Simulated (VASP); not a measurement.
Wanted: the native input for a VASP 6.6.1 run.

```yaml
Task: single point
Functional: PBEsol
Potentials_or_basis: VASP PAW PBE potentials, release 64 (Si, Ti_sv)
Cutoff: 400 eV
k_mesh: 1 × 1 × 1
Occupations: fermi-dirac, width 0.05 eV
Spin: no spin polarisation
Dipole_correction: no
Further_INCAR_settings: LREAL = Auto; ALGO = Normal; EDIFF = 1e-06; NBANDS = 172
```

The structure of TiSi64 (a cell with a defect) lies in POSCAR:

```
TiSi64
1.0
   10.8655790000      0.0000000000      0.0000000000
    0.0000000000     10.8655790000      0.0000000000
    0.0000000000      0.0000000000     10.8655790000
Si Ti
64 1
Direct
    0.9996600000      0.9983700000      0.9981200000
    0.9971100000      0.0006300000      0.5002000000
    0.9967300000      0.4994400000      0.9977100000
    0.9983900000      0.4974000000      0.4985600000
    0.4990100000      0.0027600000      0.9989700000
    0.5005100000      0.9955100000      0.4996600000
    0.5012500000      0.4991500000      0.9996600000
    0.5096900000      0.5125700000      0.4979800000
    0.1265800000      0.1235400000      0.1217900000
    0.1181500000      0.1186000000      0.6341200000
    0.1167000000      0.6303100000      0.1210700000
    0.1290300000      0.6236400000      0.6185800000
    0.6213200000      0.1273300000      0.1282700000
    0.6274700000      0.1215000000      0.6228700000
    0.6287600000      0.6245900000      0.1218200000
    0.6283100000      0.6311400000      0.6295000000
    0.2497100000      0.2534400000      0.0001300000
    0.2431100000      0.2291300000      0.5041600000
    0.2499900000      0.7470000000      0.9988800000
    0.2505900000      0.7565500000      0.4981800000
    0.7485800000      0.2482400000      0.0021600000
    0.7495300000      0.2507400000      0.5001300000
    0.7521300000      0.7512000000      0.9984900000
    0.7517300000      0.7492900000      0.4987600000
    0.3758300000      0.3781100000      0.1265100000
    0.3741300000      0.3591400000      0.6377300000
    0.3748100000      0.8764700000      0.1196900000
    0.3744800000      0.8764900000      0.6281200000
    0.8745200000      0.3746000000      0.1242400000
    0.8739100000      0.3753900000      0.6257900000
    0.8733300000      0.8781000000      0.1256800000
    0.8767000000      0.8729200000      0.6241500000
    0.2502900000      0.9986600000      0.2463100000
    0.2499500000      0.9985200000      0.7549200000
    0.2508100000      0.5157600000      0.2367400000
    0.2490300000      0.4970200000      0.7477800000
    0.7481400000      0.0022500000      0.2504700000
    0.7514800000      0.9970800000      0.7489100000
    0.7509600000      0.4998000000      0.2486700000
    0.7504300000      0.5005400000      0.7503300000
    0.3741800000      0.1185500000      0.3762900000
    0.3747700000      0.1279100000      0.8757900000
    0.3817200000      0.6457900000      0.3705200000
    0.3750500000      0.6216200000      0.8743600000
    0.8730900000      0.1259000000      0.3758800000
    0.8726500000      0.1239600000      0.8761300000
    0.8752300000      0.6244000000      0.3744800000
    0.8762400000      0.6268700000      0.8725300000
    0.9966000000      0.2441100000      0.2452500000
    0.9959700000      0.2506000000      0.7527900000
    0.9972600000      0.7537000000      0.2518100000
    0.0034500000      0.7477800000      0.7463900000
    0.4957000000      0.2515500000      0.2559100000
    0.5080300000      0.2447700000      0.7537200000
    0.5065500000      0.7564400000      0.2406400000
    0.4981200000      0.7516400000      0.7527800000
    0.1155700000      0.3624700000      0.3766400000
    0.1236800000      0.3760300000      0.8747600000
    0.1243300000      0.8797200000      0.3748900000
    0.1258100000      0.8722500000      0.8757000000
    0.6265400000      0.3776900000      0.3758500000
    0.6282200000      0.3756900000      0.8768200000
    0.6277100000      0.8745100000      0.3744100000
    0.6251500000      0.8767500000      0.8764400000
    0.3126900000      0.4373500000      0.4372600000
```

One way to write it, as run:

INCAR

```
ALGO = Normal
EDIFF = 1E-6
ENCUT = 400
GGA = PS
GGA_COMPAT = F
ISIF = 2
ISMEAR = -1
LASPH = T
LCHARG = F
LREAL = Auto
LWAVE = F
NBANDS = 172
NELM = 120
PREC = Accurate
SIGMA = 0.05
```

KPOINTS

```
k-points
0
Gamma
  1 1 1
```

Potentials or basis: VASP PAW PBE potentials, release 64 (Si, Ti_sv).

Launch:

```sh
$ cat potpaw_PBE.64/Si/POTCAR potpaw_PBE.64/Ti_sv/POTCAR > POTCAR
$ mpirun -np 1 vasp_gam > vasp.out
```

It gave:

| Property | Result |
| --- | --- |
| Pressure | 1.8 GPa |
| Largest force | 0.613 eV/Å |

Caveat: the k points lie up to 0.58 Å⁻¹ apart; the PAW data sets were made with another functional, which shifts forces and pressure a little.

Run time: 7.8 min on 1 thread of Intel Xeon 8481C (shared host), peak memory 0.74 GiB.
